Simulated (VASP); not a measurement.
Input of a VASP 6.6.1 run:

File INCAR:

```
PREC = Accurate
ENCUT = 700
EDIFF = 1E-6
ISMEAR = 0
SIGMA = 0.1
LREAL = F
LASPH = T
NELM = 120
ALGO = Normal
ISIF = 2
LWAVE = F
LCHARG = F
GGA = PE
NBANDS = 19
GGA_COMPAT = F
```

The input KPOINTS:

```
Automatic mesh
0
Gamma
  8 8 8
```

Contents of POSCAR:

```
CrN2
1.0
   -1.3395705643      1.3395705643      4.8448419141
    1.3395705643     -1.3395705643      4.8448419141
    1.3395705643      1.3395705643     -4.8448419141
Cr N
1 2
Direct
    0.0000000000      0.0000000000      0.0000000000
    0.5771639075      0.5771639075      0.0000000000
    0.4228360925      0.4228360925      0.0000000000
```

Potentials or basis: VASP PAW PBE potentials, release 64 (Cr_sv, N).

Launch:

```console
$ cat potpaw_PBE.64/Cr_sv/POTCAR potpaw_PBE.64/N/POTCAR > POTCAR
$ mpirun -np 1 vasp_std > vasp.out
```

(1) Estimate the largest force.

(2) What does it give for the pressure?

(3) Predict the band gap on the k mesh.

Results:

(1) 0.124 eV/Å.

(2) 0.1 GPa.

(3) zero (bands 12 and 13 overlap by 0.58 eV).

Caveat: the run has no spin polarisation.

Run time: the PBE single point behind this (3 atoms in its input) took 2.8 min (wall time) on one MPI rank of Intel Xeon Platinum 8259CL (Skylake/Cascade Lake). The host was shared, so the time is rough.
